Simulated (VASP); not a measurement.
Runs of VASP 6.6.1 on Ti. The structure is that of space group P6/mmm (No. 191), or close to it. The cells are those of the table. The cell was generated, and may not be a known phase.

```tsv
task	spin	cell	k mesh	cutoff (eV)	gap on the mesh (eV)	pressure (GPa)	relaxed volume (Å³/atom)
single point	off	a = 4.766, b = 4.766, c = 2.413 Å, angles 90.0, 90.0, 120.0°, 2 atoms	6 × 6 × 8	520	none	-0.2	-
single point	collinear	a = 4.766, b = 4.766, c = 2.413 Å, angles 90.0, 90.0, 120.0°, 2 atoms	6 × 6 × 8	520	none	0.0	-
relaxation of cell and atoms	off	relaxed from a = 4.742, b = 4.742, c = 2.364 Å, angles 90.0, 90.0, 120.0°, 2 atoms	6 × 6 × 8	600	none	0.1	(a)
relaxation of cell and atoms	off	relaxed from a = 3.734, b = 3.734, c = 4.487 Å, angles 90.0, 90.0, 120.0°, 2 atoms	6 × 6 × 4	600	none	0.1	(b)
single point	off	a = 4.742, b = 4.742, c = 2.364 Å, angles 90.0, 90.0, 120.0°, 2 atoms	6 × 6 × 4	520	none	-0.1	-
```

Alike in all rows: level PBE; potentials or basis VASP PAW PBE potentials, release 64 (Ti_sv); smearing gaussian 0.1 eV.

Problem. Fill in the values left out.

Solution. (a) 23.66; (b) 22.84.

Caveats: some runs use coarse meshes; the volume moved by over 15 % at a fixed basis, so the end points are rough (at least some runs).

A gap of «none» marks levels without a gap at the run's occupations.

Wall times with 2 atoms in the input: PBE single point (3 runs), 23 to 32 s each; PBE cell relaxation (2 runs), 31 s to 2.1 min each. They ran on one MPI rank of Intel Xeon 6975P-C (Granite Rapids). Launch command: `mpirun -np 1 vasp_std > vasp.out`. The times give a sense of scale, and aren't a controlled comparison. The hosts were shared, so the times are rough.
